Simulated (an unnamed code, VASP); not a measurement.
ZnS: VASP beside the unnamed code

```
Zn S
1.0
     3.84672    0.00000    0.00000
    -1.92336    3.33136    0.00000
     0.00000    0.00000   12.59023
Zn S
4 4
Direct
  0.00529 0.01059 0.00005
  0.99471 0.98941 0.50005
  0.34834 0.69668 0.25002
  0.65166 0.30332 0.75002
  0.01353 0.02706 0.18729
  0.98647 0.97294 0.68729
  0.32939 0.65878 0.43764
  0.67061 0.34122 0.93764
```

Change from the starting cell: mode 4 (55.7 1/cm) frozen in, largest displacement +0.100 Å.

Alike in both runs: task single point; functional PBE; k mesh 12 × 12 × 2; occupations gaussian, width 0.05 eV; no spin polarisation.

```csv
,VASP,unnamed code
version,VASP 6.6.1,unnamed code
potentials or method,"VASP PAW PBE potentials, release 64 (Zn, S)","scalar-relativistic, plane waves, PAW"
plane-wave cutoff (eV),520,420
valence electrons in the cell,72,72
```

```tsv
	VASP	unnamed code	unnamed code less VASP
gap on the k mesh at the Fermi level (eV)	2.04	2.04	-0.004
least direct gap on the mesh (eV)	2.04	2.04	-0.004
pressure (GPa)	0.1	0.0	-0.15
traceless stress, the component that is largest in VASP (GPa)	0.05	0.05	+0.001
rms of the force components (eV/Å)	0.025	0.025	+0.0004
```

Atom by atom the forces differ by 0.001 eV/Å (rms over components).

Run times:

|  | VASP | unnamed code |
| --- | --- | --- |
| wall time | not given | 52 s |
| run on | 1 core | 2 threads |
| processor | Intel Xeon 6975P-C (Granite Rapids) | Intel Xeon at 2.5 GHz (Skylake/Cascade Lake) |
| launch command | `mpirun -np 1 vasp_std > vasp.out` | `dft run input.yaml --threads 2 --pin off --max-ram 5120MiB --backend cpu --events-out ev --progress --plain --runs-dir out` |

Each run was timed once on a shared host, so it is rough. A time includes anything else that the run computed. The unnamed code was a development build.
